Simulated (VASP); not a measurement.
# Cr: single point with PBE

Crystal: Cr.

```
Cr
1.0
     2.38511    0.00000    0.00000
     0.00000    2.38511    0.00000
     0.00000    0.00000    2.38511
Cr
1
Direct
  0.00000 0.00000 0.00000
```

This isn't the form of Cr at room conditions, which is bcc.

| Quantity | Value |
| --- | --- |
| Program | VASP 6.6.1 |
| Task | single point |
| Functional | PBE |
| Potentials or basis | VASP PAW PBE potentials, release 64 (Cr_pv) |
| Cutoff | 500 eV |
| k mesh | 23 × 23 × 23 |
| Occupations | fermi-dirac, width 0.0612256 eV |
| Spin | no spin polarisation |
| Dipole correction | no |
| Further INCAR settings | ALGO = Normal; EDIFF = 1e-06; NBANDS = 12 |

```
Pressure               : -9.9 GPa
Band gap on the k mesh : zero (bands 6 and 7 overlap by 1.55 eV)
```

Levels at points of the mesh, in eV from the Fermi level:
```csv
k point,band 2,band 3,band 4,band 5,band 6,band 7,band 8,band 9,band 10,band 11
"(0.00, 0.00, 0.00)",-42.60,-42.60,-7.13,-2.94,-2.94,2.27,2.27,2.27,7.48,18.88
```

Wall time 63 s on 1 thread of AMD EPYC 7R13 (shared host), peak memory 0.13 GiB.

Caveat: the cell stands under tension; the run has no spin polarisation. Spin polarisation is off, so any magnetic state and its effect on volume and gap are missing.
